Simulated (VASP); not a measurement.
**Ti3SiN4: single point with PBE**

The system is Ti3SiN4.

```
Ti Si N
1.0
     2.97347    0.00000    0.00000
     0.00000    2.97347    0.00000
     0.00000    0.00000    8.40088
Ti Si N
3 1 4
Direct
  0.00000 0.00000 0.73858
  0.50000 0.50000 0.50000
  0.00000 0.00000 0.26142
  0.50000 0.50000 0.00000
  0.00000 0.00000 0.50000
  0.50000 0.50000 0.22301
  0.00000 0.00000 0.00000
  0.50000 0.50000 0.77699
```

| Quantity | Value |
| --- | --- |
| Program | VASP 6.6.1 |
| Task | single point |
| Functional | PBE |
| Potentials or basis | VASP PAW PBE potentials, release 64 (Ti_sv, Si, N) |
| Cutoff | 600 eV |
| k mesh | 12 × 12 × 6 |
| Occupations | gaussian, width 0.1 eV |
| Spin | no spin polarisation |

```yaml
Pressure: 0.2 GPa
Largest_force: 0.007 eV/Å
Band_gap_on_the_k_mesh: zero (bands 30 and 31 overlap by 1.94 eV)
```

Forces on the atoms (eV/Å):
```
Ti   0.000  0.000  0.007
Ti   0.000  0.000  0.000
Ti   0.000  0.000 -0.007
Si   0.000  0.000  0.000
N    0.000  0.000  0.000
N    0.000  0.000  0.001
N    0.000  0.000  0.000
N    0.000  0.000 -0.001
```

Levels at points of the mesh, in eV from the Fermi level:
| k point | band 28 | band 29 | band 30 | band 31 | band 32 | band 33 |
| --- | --- | --- | --- | --- | --- | --- |
| (0.00, 0.00, 0.00) | -2.28 | -2.28 | -1.98 | -0.98 | -0.29 | -0.29 |
| (0.50, 0.00, 0.00) | -3.91 | 0.54 | 0.76 | 1.01 | 1.31 | 1.54 |
| (0.50, 0.50, 0.00) | -3.31 | -2.80 | -2.80 | -0.05 | 1.30 | 1.30 |
| (0.00, 0.00, 0.50) | -2.42 | -2.42 | -2.09 | -0.89 | -0.05 | -0.05 |
| (0.50, 0.00, 0.50) | -3.94 | 0.16 | 0.79 | 1.25 | 1.25 | 1.38 |
| (0.50, 0.50, 0.50) | -4.32 | -2.30 | -2.30 | 0.80 | 0.89 | 0.89 |

It took 9.9 min on 1 thread of Oxide Virtual Turin-like Processor, with other jobs on the host, peak memory 0.4 GiB.
